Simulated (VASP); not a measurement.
# TaV (Cmmm) in VASP: single point with PBE

Aim: the single point of TaV with PBE.

All numbers are computed with VASP 6.6.1; they aren't measurements. Logs are shortened: lines on timing, memory, paths and dates and some standing lists are left out, and cuts for length are marked.

## (1) The cell of the first run

The structure is orthorhombic, space group Cmmm (No. 65). The conventional cell has a = 3.213 Å, b = 4.616 Å, c = 4.341 Å, α = 90.00°, β = 90.00°, γ = 90.00°. Ta (site symmetry mmm) has 8 V at 2.70 to 3.17 Å and 6 Ta at 2.81 to 3.21 Å within 3.6 Å. Within 3.6 Å of V (site symmetry mmm) lie 8 Ta at 2.70 to 3.17 Å and 6 V at 2.81 to 3.21 Å.

## (2) Single point, PBE, collinear spin, zero start

Contents of INCAR:

```
  PREC = Accurate
  ENCUT = 500
  EDIFF = 1E-6
  ISMEAR = -1
  SIGMA = 0.08
  LREAL = F
  LASPH = T
  NELM = 200
  ALGO = Normal
  ISIF = 2
  LWAVE = F
  LCHARG = F
  ISPIN = 2
  MAGMOM = 0 0
  LORBIT = 11
  NUPDOWN = 0.0
  LMAXMIX = 4
  GGA = PE
  NBANDS = 23
  GGA_COMPAT = F
```

Contents of KPOINTS:

```
regular mesh
0
Gamma
  12 12 8
```

Contents of POSCAR:

```
TaV
1.0
    1.6067000000     -2.3077750000      0.0000000000
    1.6067000000      2.3077750000      0.0000000000
    0.0000000000      0.0000000000      4.3413610000
Ta V
1 1
Direct
    0.0000000000      0.0000000000      0.0000000000
    0.5000000000      0.5000000000      0.5000000000
```

Potentials or basis: VASP PAW PBE potentials, release 64 (Ta_pv, V_sv).

The run is started by

```sh
$ cat potpaw_PBE.64/Ta_pv/POTCAR potpaw_PBE.64/V_sv/POTCAR > POTCAR
$ mpirun -np 1 vasp_std > vasp.out
```

OUTCAR:

```text
PREC = Accurate
   ENCUT = 500
   EDIFF = 1E-6
   ISMEAR = -1
   LREAL = F
   LASPH = T
   NELM = 200
   ISIF = 2
   ISPIN = 2
   LORBIT = 11
   NUPDOWN = 0.0
   GGA = PE

 ion  position               nearest neighbor table
   1  0.000  0.000  0.000-   2 2.70   2 2.70   2 2.70   2 2.70   2 3.17   2 3.17   2 3.17   2 3.17

   2  0.500  0.500  0.500-   1 2.70   1 2.70   1 2.70   1 2.70   1 3.17   1 3.17   1 3.17   1 3.17

  LATTYP: Found a base centered orthorhombic cell.
 ALAT       =     3.2134000000
 B/A-ratio  =     1.4363446816
 C/A-ratio  =     1.3510179249

  Lattice vectors:

 A1 = (   1.6067000000,  -2.3077750000,   0.0000000000)
 A2 = (   1.6067000000,   2.3077750000,   0.0000000000)
 A3 = (   0.0000000000,   0.0000000000,   4.3413610000)

Analysis of symmetry for initial positions (statically):
=====================================================================
 Subroutine PRICEL returns:
 Original cell was already a primitive cell.

 Routine SETGRP: Setting up the symmetry group for a
 base centered orthorhombic supercell.

 Subroutine GETGRP returns: Found  8 space group operations
 (whereof  8 operations were pure point group operations)
 out of a pool of  8 trial point group operations.

The static configuration has the point symmetry D_2h.

Analysis of symmetry for dynamics (positions and initial velocities):
=====================================================================
 Subroutine PRICEL returns:
 Original cell was already a primitive cell.

 Routine SETGRP: Setting up the symmetry group for a
 base centered orthorhombic supercell.

 Subroutine GETGRP returns: Found  8 space group operations
 (whereof  8 operations were pure point group operations)
 out of a pool of  8 trial point group operations.

The dynamic configuration has the point symmetry D_2h.

Analysis of structural, dynamic, and magnetic symmetry:
=====================================================================
 Subroutine PRICEL returns:
 Original cell was already a primitive cell.

 Routine SETGRP: Setting up the symmetry group for a
 base centered orthorhombic supercell.

 Subroutine GETGRP returns: Found  8 space group operations
 (whereof  8 operations were pure point group operations)
 out of a pool of  8 trial point group operations.

The overall configuration has the point symmetry D_2h.

 Subroutine INISYM returns: Found  8 space group operations
 (whereof  8 operations are pure point group operations),
 and found     1 'primitive' translations

----------------------------------------------------------------------------------------

                                     Primitive cell

  volume of cell :      32.1947

  direct lattice vectors                    reciprocal lattice vectors
     1.606700000 -2.307775000  0.000000000     0.311196863 -0.216658903  0.000000000
     1.606700000  2.307775000  0.000000000     0.311196863  0.216658903  0.000000000
     0.000000000  0.000000000  4.341361000     0.000000000  0.000000000  0.230342512

  length of vectors
     2.811994015  2.811994015  4.341361000     0.379189356  0.379189356  0.230342512

  position of ions in fractional coordinates (direct lattice)
     0.000000000  0.000000000  0.000000000
     0.500000000  0.500000000  0.500000000

  ion indices of the primitive-cell ions
   primitive index   ion index
                 1           1
                 2           2

----------------------------------------------------------------------------------------

 KPOINTS: regular mesh

Automatic generation of k-mesh.
 Grid dimensions read from file:
 generate k-points for:   12   12    8

 Generating k-lattice:

  Cartesian coordinates                     Fractional coordinates (reciprocal lattice)
     0.025933072 -0.018054909  0.000000000     0.083333333 -0.000000000  0.000000000
     0.025933072  0.018054909  0.000000000    -0.000000000  0.083333333  0.000000000
     0.000000000  0.000000000  0.028792814     0.000000000  0.000000000  0.125000000

  Length of vectors
     0.031599113  0.031599113  0.028792814

  Shift w.r.t. Gamma in fractional coordinates (k-lattice)
     0.000000000  0.000000000  0.000000000

 Subroutine IBZKPT returns following result:
 ===========================================

 Found    215 irreducible k-points:

 Following reciprocal coordinates:
            Coordinates               Weight
  0.000000  0.000000  0.000000      1.000000
  0.083333  0.000000  0.000000      4.000000
  0.166667 -0.000000  0.000000      4.000000
  0.250000  0.000000  0.000000      4.000000
  0.333333  0.000000  0.000000      4.000000
  0.416667 -0.000000  0.000000      4.000000
[... 16 lines left out ...]
  0.500000  0.166667  0.000000      4.000000
 -0.416667  0.166667  0.000000      4.000000
 [... further k-points ...]
   k-points           NKPTS =    215   k-points in BZ     NKDIM =    215   number of bands    NBANDS=     23
   number of dos      NEDOS =    301   number of ions     NIONS =      2
   total plane-waves  NPLWV =  18432
   dimension x,y,z NGX =    24 NGY =   24 NGZ =   32
   dimension x,y,z NGXF=    48 NGYF=   48 NGZF=   64
   ions per type =               1   1
   NGX,Y,Z   is equivalent  to a cutoff of  14.19, 14.19, 12.25 a.u.
   NGXF,Y,Z  is equivalent  to a cutoff of  28.38, 28.38, 24.51 a.u.
 SYSTEM =  unknown system
   PREC   = accura    normal or accurate (medium, high low for compatibility)
   ISTART =      0    job   : 0-new  1-cont  2-samecut
   ICHARG =      2    charge: 1-file 2-atom 10-const
   ISPIN  =      2    spin polarized calculation?
   LNONCOLLINEAR =      F non collinear calculations
   LSORBIT =      F    spin-orbit coupling
   LASPH  =      T    aspherical Exc in radial PAW
   ENCUT  =  500.0 eV  36.75 Ry    6.06 a.u.   5.13  5.13  7.92*2*pi/ulx,y,z
   NELM   =    200;   NELMIN=  2; NELMDL= -5     # of ELM steps
   EDIFF  = 0.1E-05   stopping-criterion for ELM
   LREAL  =      F    real-space projection
   EDIFFG = 0.1E-04   stopping-criterion for IOM
   NSW    =      0    number of steps for IOM
   IBRION =     -1    ionic relax: 0-MD 1-quasi-New 2-CG
   NFREE  =      0    steps in history (QN), initial steepest desc. (CG)
   ISIF   =      2    stress and relaxation
   ISYM   =      2    0-nonsym 1-usesym 2-fastsym
   POTIM  = 0.5000    time-step for ionic-motion
   TEBEG  =    0.0;   TEEND  =   0.0 temperature during run
   PSTRESS=    0.0 pullay stress
   NELECT =      24.0000    total number of electrons
   NUPDOWN=       0.0000    fix difference up-down
   EMIN   =  10.00;   EMAX   =-10.00  energy-range for DOS
   EFERMI =   0.00;   METHOD = LEGACY
   ISMEAR =    -1;   SIGMA  =   0.08  broadening in eV -4-tet -1-fermi 0-gaus
   EFERMI_NEDOS =   21; number of points for ismear=-14 and -15
   IALGO  =     38    algorithm
   IMIX   =      4    mixing-type and parameters
     AMIX     =   0.40;   BMIX     =  1.00
     AMIX_MAG =   1.60;   BMIX_MAG =  1.00
  volume/ion in A,a.u.               =      16.10       108.63
  Fermi-wavevector in a.u.,A,eV,Ry     =   1.484399  2.805107 29.979609  2.203439
  Thomas-Fermi vector in A             =   2.597940
   LORBIT       =     11    0 simple, 1 ext, 2 COOP (PROOUT), +10 PAW based schemes
   GGA     = PE    functional components
   LHFCALC =     F    Hartree Fock is set to
   AEXX    =    0.0000 exact exchange contribution
   IVDW    =     0    specifies the selected vdW correction
   LEPSILON=     F    determine dielectric tensor
   LRPA    =     F    only Hartree local field effects (RPA)
 spin polarized calculation
  energy-cutoff  :      500.00
  volume of cell :       32.19
 maximum number of plane-waves:       840
 NGX is ok and might be reduce to    24

 number of electron      24.0000002 magnetization      -0.0000000

 number of electron      24.0000002 magnetization       0.0000000

 Free energy of the ion-electron system (eV)
  ---------------------------------------------------
  ext. energy  EPLUGINS =         0.00000000
  ---------------------------------------------------
  free energy    TOTEN  =       -20.67293685 eV

  energy without entropy =      -20.60148881  energy(sigma->0) =      -20.63721283

 E-fermi :   7.0753     XC(G=0): -12.6099

 val. band max:        7.0717216276   @ k =  -0.2500   0.0833   0.2500
 cond. band min:       7.0774699411   @ k =  -0.2500   0.1667   0.1250
 fundamental gap:      0.0057483135
 Fermi energy:         7.0752619629

 spin component 1

 k-point     1 :       0.0000    0.0000    0.0000
  band No.  band energies     occupation
      1     -56.6618      1.00000
      2     -30.5441      1.00000
      3     -30.3729      1.00000
      4     -30.3187      1.00000
      5     -26.4614      1.00000
      6     -26.0421      1.00000
[... 15 lines left out ...]
     22      21.8689      0.00000
     23      24.0093      0.00000

 k-point     2 :       0.0833    0.0000    0.0000
  band No.  band energies     occupation
      1     -56.6592      1.00000
      2     -30.5380      1.00000
      3     -30.3847      1.00000
      4     -30.3288      1.00000
      5     -26.4581      1.00000
      6     -26.0850      1.00000
[... 15 lines left out ...]
     22      21.8686      0.00000
     23      23.3125      0.00000

 k-point     3 :       0.1667   -0.0000    0.0000
  band No.  band energies     occupation
      1     -56.6522      1.00000
      2     -30.5212      1.00000
      3     -30.4311      1.00000
      4     -30.3421      1.00000
      5     -26.4489      1.00000
      6     -26.2441      1.00000
[... 15 lines left out ...]
     22      21.8680      0.00000
     23      22.7843      0.00000
[... 495 lines left out ...]
 k-point    23 :       0.5000    0.1667    0.0000
  band No.  band energies     occupation
      1     -56.6164      1.00000
      2     -30.6448      1.00000
      3     -30.4524      1.00000
      4     -30.4198      1.00000
      5     -26.9205      1.00000
      6     -26.3791      1.00000
[... 15 lines left out ...]
     22      19.9479      0.00000
     23      21.8035      0.00000

 k-point    24 :      -0.4167    0.1667    0.0000
  band No.  band energies     occupation
      1     -56.6201      1.00000
      2     -30.6193      1.00000
      3     -30.4666      1.00000
      4     -30.4121      1.00000
      5     -26.8350      1.00000
      6     -26.3763      1.00000
[... 15 lines left out ...]
     22      21.7530      0.00000
     23      21.8712      0.00000

 [... further k-points ...]

 spin component 2

 k-point     1 :       0.0000    0.0000    0.0000
  band No.  band energies     occupation
      1     -56.6618      1.00000
      2     -30.5441      1.00000
      3     -30.3729      1.00000
      4     -30.3187      1.00000
      5     -26.4614      1.00000
      6     -26.0421      1.00000
[... 15 lines left out ...]
     22      21.8689      0.00000
     23      24.0093      0.00000

 k-point     2 :       0.0833    0.0000    0.0000
  band No.  band energies     occupation
      1     -56.6592      1.00000
      2     -30.5380      1.00000
      3     -30.3847      1.00000
      4     -30.3288      1.00000
      5     -26.4581      1.00000
      6     -26.0851      1.00000
[... 15 lines left out ...]
     22      21.8686      0.00000
     23      23.3125      0.00000

 k-point     3 :       0.1667   -0.0000    0.0000
  band No.  band energies     occupation
      1     -56.6522      1.00000
      2     -30.5212      1.00000
      3     -30.4311      1.00000
      4     -30.3421      1.00000
      5     -26.4489      1.00000
      6     -26.2441      1.00000
[... 15 lines left out ...]
     22      21.8680      0.00000
     23      22.7843      0.00000
[... 495 lines left out ...]
 k-point    23 :       0.5000    0.1667    0.0000
  band No.  band energies     occupation
      1     -56.6164      1.00000
      2     -30.6448      1.00000
      3     -30.4524      1.00000
      4     -30.4198      1.00000
      5     -26.9205      1.00000
      6     -26.3791      1.00000
[... 15 lines left out ...]
     22      19.9479      0.00000
     23      21.8035      0.00000

 k-point    24 :      -0.4167    0.1667    0.0000
  band No.  band energies     occupation
      1     -56.6201      1.00000
      2     -30.6193      1.00000
      3     -30.4666      1.00000
      4     -30.4121      1.00000
      5     -26.8350      1.00000
      6     -26.3763      1.00000
[... 15 lines left out ...]
     22      21.7530      0.00000
     23      21.8712      0.00000

 [... further k-points ...]

------------------------ aborting loop because EDIFF is reached ----------------------------------------

  FORCE on cell =-STRESS in cart. coord.  units (eV):
  Direction    XX          YY          ZZ          XY          YZ          ZX
  --------------------------------------------------------------------------------------
  -------------------------------------------------------------------------------------
  Total       -0.0004239     -0.0968953     -0.0291139      0.0000000      0.0000000      0.0000000
  in kB       -0.0210942     -4.8220208     -1.4488619      0.0000000      0.0000000      0.0000000
  external PRESSURE =      -2.0973256 kB  Pullay stress =       0.0000000 kB

 VOLUME and BASIS-vectors are now :
 -----------------------------------------------------------------------------
  energy-cutoff  :      500.00
  volume of cell :       32.19
      direct lattice vectors                 reciprocal lattice vectors
     1.606700000 -2.307775000  0.000000000     0.311196863 -0.216658903  0.000000000
     1.606700000  2.307775000  0.000000000     0.311196863  0.216658903  0.000000000
     0.000000000  0.000000000  4.341361000     0.000000000  0.000000000  0.230342512

 POSITION                                       TOTAL-FORCE (eV/Angst)
 -----------------------------------------------------------------------------------
      0.00000      0.00000      0.00000         0.000000      0.000000      0.000000
      1.60670      0.00000      2.17068        -0.000000      0.000000      0.000000
 -----------------------------------------------------------------------------------
    total drift:                                0.000000      0.000000     -0.000000

  FREE ENERGIE OF THE ION-ELECTRON SYSTEM (eV)
  ---------------------------------------------------
  free  energy   TOTEN  =       -20.6729368532 eV

  energy  without entropy=      -20.6014888112  energy(sigma->0) =      -20.63721283

 total charge

# of ion       s       p       d       tot
------------------------------------------
    1        0.391   6.166   2.442   9.000
    2        2.307   6.201   3.026  11.534
--------------------------------------------------
tot          2.699  12.367   5.468  20.534

 magnetization (x)

# of ion       s       p       d       tot
------------------------------------------
    1        0.000   0.000  -0.000  -0.000
    2       -0.000  -0.000  -0.000  -0.000
--------------------------------------------------
tot         -0.000   0.000  -0.000  -0.000
```

Wall time 2.8 min (1 thread of Intel Xeon (Emerald Rapids), shared host); peak memory 0.34 GiB.

Results:

* Free energy: -20.6729 eV
* Pressure: -0.2 GPa
* Net moment: 0.00 μB per cell
* Valence electrons inside the program's atomic spheres: Ta 9.00; V 11.53

Stress tensor (GPa, compression positive):
```
 0.00  0.00  0.00
 0.00 -0.48  0.00
 0.00  0.00 -0.14
```

Caveat: spin-orbit coupling is left out, which moves the levels of the heavy elements; the total moment is fixed, so each spin has its own Fermi level.
